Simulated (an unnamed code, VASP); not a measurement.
SbPt in VASP and in the unnamed code

```
CELL_PARAMETERS angstrom
0.00000 2.79130 2.79130
2.79130 0.00000 2.79130
2.79130 2.79130 0.00000
ATOMIC_POSITIONS crystal
Pt 0.00000 0.00000 0.00000
Sb 0.50000 0.50000 0.50000
```

Alike in both runs: functional RPBE; k mesh 6 × 6 × 6; occupations methfessel-paxton of order 1, width 0.0709 eV; no spin polarisation.

The unnamed code relaxed the structure, and its values are those at the end. VASP's run is a single point on that final structure, the one shown.

|  | VASP | unnamed code |
| --- | --- | --- |
| version | VASP 6.6.1 | unnamed code |
| potentials or method | VASP PAW PBE potentials, release 64 (Pt, Sb), cutoff 500 eV | PAW plane waves |
| valence electrons in the cell | 15 | 33 |

VASP gave:

| Quantity | Value |
| --- | --- |
| gap on the k mesh at the Fermi level (eV) | none |
| pressure (GPa) | -0.4 |

Question: Estimate the unnamed code's values.

Answer: gap on the k mesh at the Fermi level (eV): none; pressure (GPa): 0.0.

VASP's potentials were made for PBE, not for RPBE. A gap of «none» marks a metal or a gap that the smearing closes. With one functional, cell and mesh, what is left measures potentials, basis and numerics. VASP's potentials hold 15 valence electrons a cell and the unnamed code's 33, so a difference there can come from the potentials and not from the codes.

Neither program's run includes spin-orbit coupling.

Cost of the runs:

- unnamed code: 4.9 s of wall time on 1 thread of an Arm Neoverse V2, started by `dft run input.yaml --threads 1 --pin off --max-ram 2560MiB --backend cpu --events-out ev --progress --plain --runs-dir out`.

Each time is that of a single run on a shared host, so it is rough. The unnamed code's time covers its whole relaxation, of 5 steps. The unnamed code was a development build. These times show the scale of the cost.
